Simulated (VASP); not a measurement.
# Zr2N (P4_2/mmc) in VASP: single point with PBE

Aim: the single point of Zr2N with PBE.

All numbers are computed with VASP 6.6.1; they aren't measurements. Logs are shortened: lines on timing, memory, paths and dates and some standing lists are left out, and cuts for length are marked.

### 1 The cell of the first run

Symmetry: P4_2/mmc, No. 131, tetragonal system. The conventional cell has a = 3.932 Å, b = 3.932 Å, c = 6.367 Å, α = 90.00°, β = 90.00°, γ = 90.00°. Within 2.6 Å of Zr (site symmetry 2mm) lie 1 Zr at 1.98 Å and 2 N at 2.20 Å. N (site symmetry mmm) has 8 Zr at 2.20 to 2.95 Å within 3.0 Å.

The cell was built from a structure type or drawn by symmetry, and may not be a known phase.

### 2 Single point, PBE

INCAR

```
SYSTEM = Zr2N
  PREC = Accurate
  ENCUT = 520
  EDIFF = 1E-7
  ISMEAR = 0
  SIGMA = 0.1
  LREAL = .FALSE.
  LASPH = .TRUE.
  NELM = 60
  ALGO = Normal
  ISIF = 2
  LWAVE = .FALSE.
  LCHARG = .TRUE.
  GGA = PE
  LELF = .TRUE.
  LVHAR = .TRUE.
  NBANDS = 38
```

KPOINTS

```
Automatic mesh
0
G
  4 4 4
  0 0 0
```

POSCAR

```
Zr2N
1.0
    3.9319453600      0.0000000000      0.0000000000
    0.0000000000      3.9319453600      0.0000000000
    0.0000000000      0.0000000000      6.3665628200
Zr N
4 2
Direct
    0.0000000000      0.5000000000      0.8446882400
    0.5000000000      0.0000000000      0.3446882400
    0.0000000000      0.5000000000      0.1553117600
    0.5000000000      0.0000000000      0.6553117600
    0.5000000000      0.5000000000      0.0000000000
    0.5000000000      0.5000000000      0.5000000000
```

Potentials or basis: VASP PAW PBE potentials, release 64 (Zr_sv, N).

Started as:

```bash
$ cat potpaw_PBE.64/Zr_sv/POTCAR potpaw_PBE.64/N/POTCAR > POTCAR
$ mpirun -np 1 vasp_std > vasp.out
```

OUTCAR:

```text
SYSTEM = Zr2N
   PREC = Accurate
   ENCUT = 520
   EDIFF = 1E-7
   ISMEAR = 0
   LREAL = .FALSE.
   LASPH = .TRUE.
   NELM = 60
   ISIF = 2
   GGA = PE

 ion  position               nearest neighbor table
   1  0.000  0.500  0.845-   3 1.98   5 2.20   5 2.20   4 3.03   4 3.03   4 3.03   4 3.03
   2  0.500  0.000  0.345-   4 1.98   6 2.20   6 2.20   3 3.03   3 3.03   3 3.03   3 3.03
   3  0.000  0.500  0.155-   1 1.98   5 2.20   5 2.20   2 3.03   2 3.03   2 3.03   2 3.03
   4  0.500  0.000  0.655-   2 1.98   6 2.20   6 2.20   1 3.03   1 3.03   1 3.03   1 3.03
   5  0.500  0.500  0.000-   3 2.20   3 2.20   1 2.20   1 2.20
   6  0.500  0.500  0.500-   2 2.20   4 2.20   2 2.20   4 2.20

  LATTYP: Found a simple tetragonal cell.
 ALAT       =     3.9319453600
 C/A-ratio  =     1.6191890367

  Lattice vectors:

 A1 = (   3.9319453600,   0.0000000000,   0.0000000000)
 A2 = (   0.0000000000,   3.9319453600,   0.0000000000)
 A3 = (   0.0000000000,   0.0000000000,   6.3665628200)

Analysis of symmetry for initial positions (statically):
=====================================================================
 Subroutine PRICEL returns:
 Original cell was already a primitive cell.

 Routine SETGRP: Setting up the symmetry group for a
 simple tetragonal supercell.

 Subroutine GETGRP returns: Found 16 space group operations
 (whereof  8 operations were pure point group operations)
 out of a pool of 16 trial point group operations.

The static configuration has the point symmetry D_2h.
 The point group associated with its full space group is D_4h.

Analysis of symmetry for dynamics (positions and initial velocities):
=====================================================================
 Subroutine PRICEL returns:
 Original cell was already a primitive cell.

 Routine SETGRP: Setting up the symmetry group for a
 simple tetragonal supercell.

 Subroutine GETGRP returns: Found 16 space group operations
 (whereof  8 operations were pure point group operations)
 out of a pool of 16 trial point group operations.

The dynamic configuration has the point symmetry D_2h.
 The point group associated with its full space group is D_4h.

 Subroutine INISYM returns: Found 16 space group operations
 (whereof  8 operations are pure point group operations),
 and found     1 'primitive' translations

----------------------------------------------------------------------------------------

                                     Primitive cell

  volume of cell :      98.4283

  direct lattice vectors                    reciprocal lattice vectors
     3.931945360  0.000000000  0.000000000     0.254327034  0.000000000  0.000000000
     0.000000000  3.931945360  0.000000000     0.000000000  0.254327034  0.000000000
     0.000000000  0.000000000  6.366562820     0.000000000  0.000000000  0.157070625

  length of vectors
     3.931945360  3.931945360  6.366562820     0.254327034  0.254327034  0.157070625

  position of ions in fractional coordinates (direct lattice)
     0.000000000  0.500000000  0.844688240
     0.500000000  0.000000000  0.344688240
     0.000000000  0.500000000  0.155311760
     0.500000000  0.000000000  0.655311760
     0.500000000  0.500000000  0.000000000
     0.500000000  0.500000000  0.500000000

  ion indices of the primitive-cell ions
   primitive index   ion index
                 1           1
                 2           2
                 3           3
                 4           4
                 5           5
                 6           6

----------------------------------------------------------------------------------------

 KPOINTS: Automatic mesh

Automatic generation of k-mesh.
 Grid dimensions read from file:
 generate k-points for:    4    4    4

 Generating k-lattice:

  Cartesian coordinates                     Fractional coordinates (reciprocal lattice)
     0.063581758  0.000000000  0.000000000     0.250000000  0.000000000  0.000000000
     0.000000000  0.063581758  0.000000000     0.000000000  0.250000000  0.000000000
     0.000000000  0.000000000  0.039267656     0.000000000  0.000000000  0.250000000

  Length of vectors
     0.063581758  0.063581758  0.039267656

  Shift w.r.t. Gamma in fractional coordinates (k-lattice)
     0.000000000  0.000000000  0.000000000

 Subroutine IBZKPT returns following result:
 ===========================================

 Found     18 irreducible k-points:

 Following reciprocal coordinates:
            Coordinates               Weight
  0.000000  0.000000  0.000000      1.000000
  0.250000  0.000000  0.000000      4.000000
  0.500000  0.000000  0.000000      2.000000
  0.250000  0.250000  0.000000      4.000000
  0.500000  0.250000  0.000000      4.000000
  0.500000  0.500000  0.000000      1.000000
[... 10 lines left out ...]
  0.500000  0.250000  0.500000      4.000000
  0.500000  0.500000  0.500000      1.000000
   k-points           NKPTS =     18   k-points in BZ     NKDIM =     18   number of bands    NBANDS=     38
   number of dos      NEDOS =    301   number of ions     NIONS =      6
   total plane-waves  NPLWV =  43200
   dimension x,y,z NGX =    30 NGY =   30 NGZ =   48
   dimension x,y,z NGXF=    60 NGYF=   60 NGZF=   96
   ions per type =               4   2
   NGX,Y,Z   is equivalent  to a cutoff of  12.68, 12.68, 12.53 a.u.
   NGXF,Y,Z  is equivalent  to a cutoff of  25.37, 25.37, 25.07 a.u.
 SYSTEM =  Zr2N
   PREC   = accura    normal or accurate (medium, high low for compatibility)
   ISTART =      0    job   : 0-new  1-cont  2-samecut
   ICHARG =      2    charge: 1-file 2-atom 10-const
   ISPIN  =      1    spin polarized calculation?
   LNONCOLLINEAR =      F non collinear calculations
   LSORBIT =      F    spin-orbit coupling
   LASPH  =      T    aspherical Exc in radial PAW
   ENCUT  =  520.0 eV  38.22 Ry    6.18 a.u.   7.31  7.31 11.84*2*pi/ulx,y,z
   NELM   =     60;   NELMIN=  2; NELMDL= -5     # of ELM steps
   EDIFF  = 0.1E-06   stopping-criterion for ELM
   LREAL  =      F    real-space projection
   EDIFFG = 0.1E-05   stopping-criterion for IOM
   NSW    =      0    number of steps for IOM
   IBRION =     -1    ionic relax: 0-MD 1-quasi-New 2-CG
   NFREE  =      0    steps in history (QN), initial steepest desc. (CG)
   ISIF   =      2    stress and relaxation
   ISYM   =      2    0-nonsym 1-usesym 2-fastsym
   POTIM  = 0.5000    time-step for ionic-motion
   TEBEG  =    0.0;   TEEND  =   0.0 temperature during run
   PSTRESS=    0.0 pullay stress
   NELECT =      58.0000    total number of electrons
   NUPDOWN=      -1.0000    fix difference up-down
   EMIN   =  10.00;   EMAX   =-10.00  energy-range for DOS
   EFERMI =   0.00;   METHOD = LEGACY
   ISMEAR =     0;   SIGMA  =   0.10  broadening in eV -4-tet -1-fermi 0-gaus
   EFERMI_NEDOS =   21; number of points for ismear=-14 and -15
   IALGO  =     38    algorithm
   IMIX   =      4    mixing-type and parameters
     AMIX     =   0.40;   BMIX     =  1.00
     AMIX_MAG =   1.60;   BMIX_MAG =  1.00
  volume/ion in A,a.u.               =      16.40       110.70
  Fermi-wavevector in a.u.,A,eV,Ry     =   1.372495  2.593640 25.629881  1.883743
  Thomas-Fermi vector in A             =   2.498097
   LORBIT       =      0    0 simple, 1 ext, 2 COOP (PROOUT), +10 PAW based schemes
   GGA     = PE    functional components
   LHFCALC =     F    Hartree Fock is set to
   AEXX    =    0.0000 exact exchange contribution
   IVDW    =     0    specifies the selected vdW correction
   LEPSILON=     F    determine dielectric tensor
   LRPA    =     F    only Hartree local field effects (RPA)
 non-spin polarized calculation
 Gauss-broadening in eV      SIGMA  =   0.10
  energy-cutoff  :      520.00
  volume of cell :       98.43
 maximum number of plane-waves:      2680
 NGX is ok and might be reduce to    30
   NGX = 15   NGY = 15   NGZ = 23

 number of electron      57.9999996 magnetization

 Free energy of the ion-electron system (eV)
  ---------------------------------------------------
  ext. energy  EPLUGINS =         0.00000000
  ---------------------------------------------------
  free energy    TOTEN  =       -42.97669881 eV

  energy without entropy =      -42.94967065  energy(sigma->0) =      -42.96318473

 E-fermi :   9.5823     XC(G=0): -11.3293

 val. band max:        9.5737123192   @ k =   0.5000   0.0000   0.5000
 cond. band min:       9.6001705032   @ k =   0.5000   0.0000   0.2500
 fundamental gap:      0.0264581840
 Fermi energy:         9.5822814759

 k-point     1 :       0.0000    0.0000    0.0000
  band No.  band energies     occupation
      1     -40.6868      2.00000
      2     -40.5446      2.00000
      3     -38.4727      2.00000
      4     -38.2754      2.00000
      5     -21.1528      2.00000
      6     -20.9966      2.00000
[... 30 lines left out ...]
     37      13.1485      0.00000
     38      13.2960      0.00000

 k-point     2 :       0.2500    0.0000    0.0000
  band No.  band energies     occupation
      1     -40.6639      2.00000
      2     -40.5633      2.00000
      3     -38.4423      2.00000
      4     -38.3028      2.00000
      5     -21.1338      2.00000
      6     -21.0258      2.00000
[... 30 lines left out ...]
     37      13.1155      0.00000
     38      13.1409      0.00000

 k-point     3 :       0.5000    0.0000    0.0000
  band No.  band energies     occupation
      1     -40.6128      2.00000
      2     -40.6102      2.00000
      3     -38.3719      2.00000
      4     -38.3702      2.00000
      5     -21.0911      2.00000
      6     -21.0791      2.00000
[... 30 lines left out ...]
     37      12.8454      0.00000
[... 535 lines left out ...]
 k-point    17 :       0.5000    0.2500    0.5000
  band No.  band energies     occupation
      1     -40.6095      2.00000
      2     -40.6082      2.00000
      3     -38.3697      2.00000
      4     -38.3688      2.00000
      5     -21.0643      2.00000
      6     -21.0608      2.00000
[... 30 lines left out ...]
     37      13.0377      0.00000
     38      13.2591      0.00000

 k-point    18 :       0.5000    0.5000    0.5000
  band No.  band energies     occupation
      1     -40.6065      2.00000
      2     -40.6065      2.00000
      3     -38.3671      2.00000
      4     -38.3671      2.00000
      5     -21.0540      2.00000
      6     -21.0540      2.00000
[... 30 lines left out ...]
     37      13.0219      0.00000
     38      13.0219      0.00000

------------------------ aborting loop because EDIFF is reached ----------------------------------------

  FORCE on cell =-STRESS in cart. coord.  units (eV):
  Direction    XX          YY          ZZ          XY          YZ          ZX
  --------------------------------------------------------------------------------------
  -------------------------------------------------------------------------------------
  Total        2.4541842      2.4541842     52.7867683     -0.0000000      0.0000000      0.0000000
  in kB       39.9482509     39.9482509    859.2423609     -0.0000000      0.0000000      0.0000000
  external PRESSURE =     313.0462876 kB  Pullay stress =       0.0000000 kB

 VOLUME and BASIS-vectors are now :
 -----------------------------------------------------------------------------
  energy-cutoff  :      520.00
  volume of cell :       98.43
      direct lattice vectors                 reciprocal lattice vectors
     3.931945360  0.000000000  0.000000000     0.254327034  0.000000000  0.000000000
     0.000000000  3.931945360  0.000000000     0.000000000  0.254327034  0.000000000
     0.000000000  0.000000000  6.366562820     0.000000000  0.000000000  0.157070625

 POSITION                                       TOTAL-FORCE (eV/Angst)
 -----------------------------------------------------------------------------------
      0.00000      1.96597      5.37776         0.000000      0.000000    -12.756880
      1.96597      0.00000      2.19448        -0.000000      0.000000    -12.756880
      0.00000      1.96597      0.98880        -0.000000      0.000000     12.756880
      1.96597      0.00000      4.17208        -0.000000      0.000000     12.756880
      1.96597      1.96597      0.00000        -0.000000      0.000000      0.000000
      1.96597      1.96597      3.18328        -0.000000      0.000000      0.000000
 -----------------------------------------------------------------------------------
    total drift:                                0.000000      0.000000      0.000000

  FREE ENERGIE OF THE ION-ELECTRON SYSTEM (eV)
  ---------------------------------------------------
  free  energy   TOTEN  =       -42.9766988139 eV

  energy  without entropy=      -42.9496706525  energy(sigma->0) =      -42.96318473
```

Wall time 36 s (1 thread of Intel Xeon 6975P-C (Granite Rapids), shared host); peak memory 0.22 GiB.

Results:

```
Free energy            : -42.9767 eV
Pressure               : 31.3 GPa
Largest force          : 12.757 eV/Å
Band gap on the k mesh : zero (bands 29 and 30 overlap by 1.41 eV)
```

Forces in eV/Å, atoms in the order of the input:
```
Zr    0.000   0.000 -12.757
Zr    0.000   0.000 -12.757
Zr    0.000   0.000  12.757
Zr    0.000   0.000  12.757
N     0.000   0.000   0.000
N     0.000   0.000   0.000
```

Stress tensor (GPa, compression positive):
```
 3.99  0.00  0.00
 0.00  3.99  0.00
 0.00  0.00 85.92
```

Caveat: the k points lie up to 0.40 Å⁻¹ apart, too coarse for converged energies and pressures of a metal; atoms lie so close that the PAW spheres overlap strongly, which falsifies energies and pressures; forces of over 1 eV/Å act on the atoms, so gaps and moduli don't describe the material at rest.
